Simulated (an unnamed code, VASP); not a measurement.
## One calculation of Sr2Be2Te3, two programs

```
CELL_PARAMETERS angstrom
5.85528 0.00000 0.00000
-2.92764 5.07082 0.00000
0.00000 0.00000 6.09063
ATOMIC_POSITIONS crystal
Sr 0.66667 0.33333 0.50000
Sr 0.66667 0.33333 0.00000
Be 0.00000 0.00000 0.16482
Be 0.00000 0.00000 0.83518
Te 0.15528 0.84472 0.50000
Te 0.15528 0.31057 0.50000
Te 0.68943 0.84472 0.50000
```

Alike in both runs: task relaxation of cell and atoms; functional PBE; k mesh 3 × 3 × 3; occupations gaussian, width 0.2 eV; no spin polarisation.

|  | VASP | unnamed code |
| --- | --- | --- |
| version | VASP 6.6.1 | unnamed code |
| potentials or method | VASP PAW PBE potentials, release 64 (Sr_sv, Be, Te) | scalar-relativistic, plane waves, PAW |
| plane-wave cutoff (eV) | 600 | 420 |
| valence electrons in the cell | 42 | 72 |

```tsv
	VASP	unnamed code	unnamed code less VASP
gap on the k mesh at the Fermi level, each at its own relaxed structure (eV)	none	none	-
relaxed volume (Å³/atom)	36.02	35.78	-0.237
relaxed length of the cell vector where the two differ most in proportion (Å)	6.735	6.702	-0.0328
```

A gap of «none» marks a metal or a gap that the smearing closes. VASP's potentials hold 42 valence electrons a cell and the unnamed code's 72, so a difference there can come from the potentials and not from the codes.

The k mesh is coarse, so the values compare programs but aren't converged. Spin-orbit coupling is off throughout. Noted on VASP's run: the volume moved by over 15 %.

Time and hardware:

- unnamed code: 105 s of wall time on 1 thread of an Intel Xeon at 2.5 GHz (Skylake/Cascade Lake), started by `dft run input.yaml --threads 1 --pin off --max-ram 2560MiB --backend cpu --events-out ev --progress --plain --runs-dir out`.

Each run was timed once on a host shared with other jobs, which can slow it. The unnamed code's time covers its whole relaxation, of 8 steps. The unnamed code was a development build.
